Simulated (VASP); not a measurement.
# GaSb3 (F222) in VASP: single point with PBE

Aim: the single point of GaSb3 with PBE.

Everything below comes from runs of VASP 6.6.1. Logs are shortened: lines on timing, memory, paths and dates and some standing lists are left out, and cuts for length are marked.

## (1) The cell of the first run

Symmetry: F222, No. 22, orthorhombic system. Conventional cell: a = 6.135 Å, b = 8.427 Å, c = 8.563 Å, α = 90.00°, β = 90.00°, γ = 90.00°. Ga (site symmetry 222) has 6 Sb at 3.00 to 3.07 Å within 4.0 Å. Sb (site symmetry 222) has 4 Sb at 3.00 Å and 2 Ga at 3.07 Å within 4.0 Å. Within 3.9 Å of Sb (site symmetry 2) lie 4 Sb at 2.93 to 3.21 Å and 2 Ga at 3.00 Å.

## (2) Single point, PBE

File INCAR:

```
SYSTEM = GaSb3
ALGO     = Normal         ! electronic algorithm
EDIFF    = 1E-6           ! SCF threshold, eV
ENCUT    = 500            ! plane-wave cutoff, eV
GGA      = PE             ! functional
GGA_COMPAT= .FALSE.      
ISIF     = 2              ! what is computed and relaxed
ISMEAR   = 0              ! smearing method
LASPH    = .TRUE.         ! aspherical terms in the spheres
LCHARG   = .FALSE.        ! write CHGCAR
LREAL    = .FALSE.        ! projectors in reciprocal space
LWAVE    = .FALSE.        ! write WAVECAR
NBANDS   = 22             ! bands
NELM     = 120            ! most SCF steps
PREC     = Accurate       ! precision mode
SIGMA    = 0.1            ! smearing width, eV
```

File KPOINTS:

```
k-points
0
G
  4 4 4
  0 0 0
```

File POSCAR:

```
GaSb3
1.0
    0.0000000000      4.2134055551      4.2813099091
    3.0675480623      0.0000000000      4.2813099091
    3.0675480623      4.2134055551      0.0000000000
Ga Sb
1 3
Direct
    0.2500000000      0.2500000000      0.2500000000
    0.7500000000      0.7500000000      0.7500000000
    0.2613171326      0.7386828674      0.7386828674
    0.7386828674      0.2613171326      0.2613171326
```

Potentials or basis: VASP PAW PBE potentials, release 64 (Ga_d, Sb).

Started as:

```bash
cat potpaw_PBE.64/Ga_d/POTCAR potpaw_PBE.64/Sb/POTCAR > POTCAR
mpirun -np 1 vasp_std > vasp.out
```

OUTCAR:

```text
SYSTEM = GaSb3
   EDIFF = 1E-6
   ENCUT = 500
   GGA = PE
   ISIF = 2
   ISMEAR = 0
   LASPH = .TRUE.
   LREAL = .FALSE.
   NELM = 120
   PREC = Accurate

 ion  position               nearest neighbor table
   1  0.250  0.250  0.250-   4 3.00   3 3.00   3 3.00   4 3.00   2 3.07   2 3.07
   2  0.750  0.750  0.750-   3 3.00   4 3.00   4 3.00   3 3.00   1 3.07   1 3.07
   3  0.261  0.739  0.739-   4 2.93   1 3.00   2 3.00   1 3.00   2 3.00   4 3.21
   4  0.739  0.261  0.261-   3 2.93   1 3.00   1 3.00   2 3.00   2 3.00   3 3.21

  LATTYP: Found a face centered orthorhombic cell.
 ALAT       =     6.1350961246
 B/A-ratio  =     1.3735418222
 C/A-ratio  =     1.3956781841

  Lattice vectors:

 A1 = (   0.0000000000,   4.2134055551,   4.2813099091)
 A2 = (   3.0675480623,   0.0000000000,   4.2813099091)
 A3 = (   3.0675480623,   4.2134055551,   0.0000000000)

Analysis of symmetry for initial positions (statically):
=====================================================================
 Subroutine PRICEL returns:
 Original cell was already a primitive cell.

 Routine SETGRP: Setting up the symmetry group for a
 face centered orthorhombic supercell.

 Subroutine GETGRP returns: Found  4 space group operations
 (whereof  4 operations were pure point group operations)
 out of a pool of  8 trial point group operations.

The static configuration has the point symmetry D_2 .

Analysis of symmetry for dynamics (positions and initial velocities):
=====================================================================
 Subroutine PRICEL returns:
 Original cell was already a primitive cell.

 Routine SETGRP: Setting up the symmetry group for a
 face centered orthorhombic supercell.

 Subroutine GETGRP returns: Found  4 space group operations
 (whereof  4 operations were pure point group operations)
 out of a pool of  8 trial point group operations.

The dynamic configuration has the point symmetry D_2 .

 Subroutine INISYM returns: Found  4 space group operations
 (whereof  4 operations are pure point group operations),
 and found     1 'primitive' translations

----------------------------------------------------------------------------------------

                                     Primitive cell

  volume of cell :     110.6704

  direct lattice vectors                    reciprocal lattice vectors
     0.000000000  4.213405555  4.281309909    -0.162996631  0.118668852  0.116786687
[... 83 lines left out ...]
   EDIFF  = 0.1E-05   stopping-criterion for ELM
   LREAL  =      F    real-space projection
   EDIFFG = 0.1E-04   stopping-criterion for IOM
   NSW    =      0    number of steps for IOM
   IBRION =     -1    ionic relax: 0-MD 1-quasi-New 2-CG
   NFREE  =      0    steps in history (QN), initial steepest desc. (CG)
   ISIF   =      2    stress and relaxation
   ISYM   =      2    0-nonsym 1-usesym 2-fastsym
   POTIM  = 0.5000    time-step for ionic-motion
   TEBEG  =    0.0;   TEEND  =   0.0 temperature during run
   PSTRESS=    0.0 pullay stress
   NELECT =      28.0000    total number of electrons
   NUPDOWN=      -1.0000    fix difference up-down
   EMIN   =  10.00;   EMAX   =-10.00  energy-range for DOS
   EFERMI =   0.00;   METHOD = LEGACY
   ISMEAR =     0;   SIGMA  =   0.10  broadening in eV -4-tet -1-fermi 0-gaus
   EFERMI_NEDOS =   21; number of points for ismear=-14 and -15
   IALGO  =     38    algorithm
   IMIX   =      4    mixing-type and parameters
     AMIX     =   0.40;   BMIX     =  1.00
     AMIX_MAG =   1.60;   BMIX_MAG =  1.00
  volume/ion in A,a.u.               =      27.67       186.71
  Fermi-wavevector in a.u.,A,eV,Ry     =   1.035421  1.956662 14.586768  1.072097
  Thomas-Fermi vector in A             =   2.169764
   LORBIT       =      0    0 simple, 1 ext, 2 COOP (PROOUT), +10 PAW based schemes
   GGA     = PE    functional components
   LHFCALC =     F    Hartree Fock is set to
   AEXX    =    0.0000 exact exchange contribution
   IVDW    =     0    specifies the selected vdW correction
   LEPSILON=     F    determine dielectric tensor
   LRPA    =     F    only Hartree local field effects (RPA)
 non-spin polarized calculation
 Gauss-broadening in eV      SIGMA  =   0.10
  energy-cutoff  :      500.00
  volume of cell :      110.67
 maximum number of plane-waves:      2832
 NGX is ok and might be reduce to    48

 number of electron      28.0000003 magnetization

 Free energy of the ion-electron system (eV)
  ---------------------------------------------------
  ext. energy  EPLUGINS =         0.00000000
  ---------------------------------------------------
  free energy    TOTEN  =       -14.94271614 eV

  energy without entropy =      -14.92910698  energy(sigma->0) =      -14.93591156

 E-fermi :   6.3625     XC(G=0):  -9.7688

 val. band max:        6.3482497031   @ k =   0.5000  -0.2500   0.2500
 cond. band min:       6.4092478816   @ k =   0.5000   0.0000   0.0000
 fundamental gap:      0.0609981785
 Fermi energy:         6.3625430393

 k-point     1 :       0.0000    0.0000    0.0000
  band No.  band energies     occupation
      1      -8.0374      2.00000
      2      -8.0338      2.00000
      3      -8.0097      2.00000
      4      -8.0064      2.00000
      5      -8.0020      2.00000
      6      -5.6378      2.00000
[... 439 lines left out ...]
     21      12.7643      0.00000
     22      13.8594      0.00000

------------------------ aborting loop because EDIFF is reached ----------------------------------------

  FORCE on cell =-STRESS in cart. coord.  units (eV):
  Direction    XX          YY          ZZ          XY          YZ          ZX
  --------------------------------------------------------------------------------------
  -------------------------------------------------------------------------------------
  Total       -1.0085595      0.2320212      0.3653022      0.0000000      0.0000000      0.0000000
  in kB      -14.6009398      3.3589764      5.2884884      0.0000000      0.0000000      0.0000000
  external PRESSURE =      -1.9844917 kB  Pullay stress =       0.0000000 kB

 VOLUME and BASIS-vectors are now :
 -----------------------------------------------------------------------------
  energy-cutoff  :      500.00
  volume of cell :      110.67
      direct lattice vectors                 reciprocal lattice vectors
     0.000000000  4.213405555  4.281309909    -0.162996631  0.118668852  0.116786687
     3.067548062  0.000000000  4.281309909     0.162996631 -0.118668852  0.116786687
     3.067548062  4.213405555  0.000000000     0.162996631  0.118668852 -0.116786687

 POSITION                                       TOTAL-FORCE (eV/Angst)
 -----------------------------------------------------------------------------------
      1.53377      2.10670      2.14065        -0.000000      0.000000      0.000000
      4.60132      6.32011      6.42196         0.000000      0.000000      0.000000
      4.53189      4.21341      4.28131        -0.021396     -0.000000     -0.000000
      1.60321      4.21341      4.28131         0.021396     -0.000000     -0.000000
 -----------------------------------------------------------------------------------
    total drift:                                0.000001      0.000000     -0.000000

  FREE ENERGIE OF THE ION-ELECTRON SYSTEM (eV)
  ---------------------------------------------------
  free  energy   TOTEN  =       -14.9427161419 eV

  energy  without entropy=      -14.9291069835  energy(sigma->0) =      -14.93591156
```

OSZICAR:

```text
N       E                     dE             d eps       ncg     rms          rms(c)
DAV:   1     0.166598848830E+03    0.16660E+03   -0.11182E+04   792   0.129E+03
DAV:   2     0.194570542431E+01   -0.16465E+03   -0.15720E+03   912   0.325E+02
DAV:   3    -0.144553862615E+02   -0.16401E+02   -0.16036E+02   976   0.836E+01
DAV:   4    -0.149442540697E+02   -0.48887E+00   -0.48648E+00   936   0.156E+01
DAV:   5    -0.149563257497E+02   -0.12072E-01   -0.12065E-01  1028   0.247E+00    0.373E+00
DAV:   6    -0.149421262286E+02    0.14200E-01   -0.34228E-02   998   0.153E+00    0.218E+00
DAV:   7    -0.149424378425E+02   -0.31161E-03   -0.35132E-02   914   0.128E+00    0.180E-01
DAV:   8    -0.149426109448E+02   -0.17310E-03   -0.44603E-03   974   0.500E-01    0.844E-02
DAV:   9    -0.149426809422E+02   -0.69997E-04   -0.24599E-04   970   0.104E-01    0.390E-02
DAV:  10    -0.149427161020E+02   -0.35160E-04   -0.43079E-05   918   0.452E-02    0.913E-03
DAV:  11    -0.149427161419E+02   -0.39936E-07   -0.34842E-06   904   0.158E-02
   1 F= -.14942716E+02 E0= -.14935912E+02  d E =-.136092E-01
```

Wall time 44 s (1 thread of Intel Xeon 8481C, shared host); peak memory 0.27 GiB.

What came out:

| Quantity | Value |
| --- | --- |
| Free energy | -14.9427 eV |
| Pressure | -0.2 GPa |
| Largest force | 0.021 eV/Å |
| Band gap on the k mesh | zero (bands 14 and 15 overlap by 2.22 eV) |

Forces on the atoms (eV/Å):
```
Ga   0.000  0.000  0.000
Sb   0.000  0.000  0.000
Sb  -0.021  0.000  0.000
Sb   0.021  0.000  0.000
```

Levels at points of the mesh, in eV from the Fermi level:
```
           k point  band 12  band 13  band 14  band 15  band 16  band 17
(0.00, 0.00, 0.00)    -3.25    -2.15    -2.02    -1.99     2.71     2.73
(0.50, 0.00, 0.00)    -1.11    -0.27    -0.12     0.05     1.34     2.86
(0.50, 0.50, 0.00)    -0.79    -0.06     0.06     0.24     1.25     2.80
(0.50, 0.00, 0.50)    -0.90    -0.17    -0.05     0.06     1.36     2.88
(0.00, 0.50, 0.50)    -2.02    -0.70    -0.51    -0.37     5.47     5.52
```

Caveat: the k points lie up to 0.37 Å⁻¹ apart, too coarse for converged energies and pressures of a metal; spin-orbit coupling is left out, which moves the levels of the heavy elements.

The gap in the log of VASP goes by the Fermi energy; the results here count the filled bands.